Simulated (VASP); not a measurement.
Runs of VASP 6.6.1 on BP. The structure is that of space group F-43m (No. 216), or close to it. The cells are those of the table. 

```tsv
task	level	potentials or basis	spin	cell	cutoff (eV)	gap on the mesh (eV)	pressure (GPa)
single point	PBE	VASP PAW PBE potentials, release 64 (B, P)	off	a = 3.177, b = 3.177, c = 3.209 Å, angles 59.7, 59.7, 60.7°, 2 atoms	500	0.91	4.4
electric field gradients	LDA	VASP PAW LDA potentials, release 64 (B, P)	off	a = 3.209 Å, angles 60.0°, 2 atoms	420	1.20	(a)
single point	PBE	VASP PAW PBE potentials, release 64 (B, P)	off	a = 3.209 Å, angles 60.0°, 2 atoms	500	1.25	0.9
single point	PBE	VASP PAW PBE potentials, release 64 (B, P)	off	a = 3.230 Å, angles 60.0°, 2 atoms	500	(b)	-2.3
electric field gradients	PBEsol	VASP PAW PBE potentials, release 64 (B, P)	off	a = 3.209 Å, angles 60.0°, 2 atoms	420	1.14	-1.8
electric field gradients	PBE	VASP PAW PBE potentials, release 64 (B, P)	collinear	a = 3.209 Å, angles 60.0°, 2 atoms	420	1.25	0.9
electric field gradients	r2SCAN	VASP PAW PBE potentials, release 64 (B, P)	off	a = 3.209 Å, angles 60.0°, 2 atoms	460	1.46	-0.6
single point	PBE	VASP PAW PBE potentials, release 64 (B, P)	off	a = 3.187 Å, angles 60.0°, 2 atoms	500	(c)	4.4
single point	PBE	VASP PAW PBE potentials, release 64 (B, P)	off	a = 3.143 Å, angles 60.0°, 2 atoms	500	1.15	12.4
single point	PBE	VASP PAW PBE potentials, release 64 (B, P)	off	a = 3.225, b = 3.225, c = 3.209 Å, angles 60.2, 60.2, 59.7°, 2 atoms	500	1.19	-0.7
single point	PBE	VASP PAW PBE potentials, release 64 (B, P)	off	a = 3.241, b = 3.241, c = 3.209 Å, angles 60.3, 60.3, 59.3°, 2 atoms	500	1.13	-2.3
single point	PBE	VASP PAW PBE potentials, release 64 (B, P)	off	a = 3.251 Å, angles 60.0°, 2 atoms	500	(d)	-5.1
```

Alike in all rows: k mesh 16 × 16 × 16; smearing fermi-dirac 0.02 eV.

**Question.** Fill in the values left out.

**Answer.** (a) -5.3; (b) 1.28; (c) 1.21; (d) 1.31.

Caveats: the cell stands under tension (at least some runs); the PAW data sets were made with another functional, which shifts forces and pressure a little (at least some runs); the cell stands under pressure (at least some runs); the stress differs along the axes, from 3 to 8 GPa (at least some runs); the stress differs along the axes, from -6 to -0 GPa (at least some runs).

A k mesh can miss the band edges.

Timing: 11 timed runs behind this (inputs of 2 atoms) took 8.8 to 47 s of wall time each (median 12 s), on one MPI rank of Intel Xeon 6975P-C (Granite Rapids). Launch command: `mpirun -np 1 vasp_std > vasp.out`. The hosts were shared with other jobs.
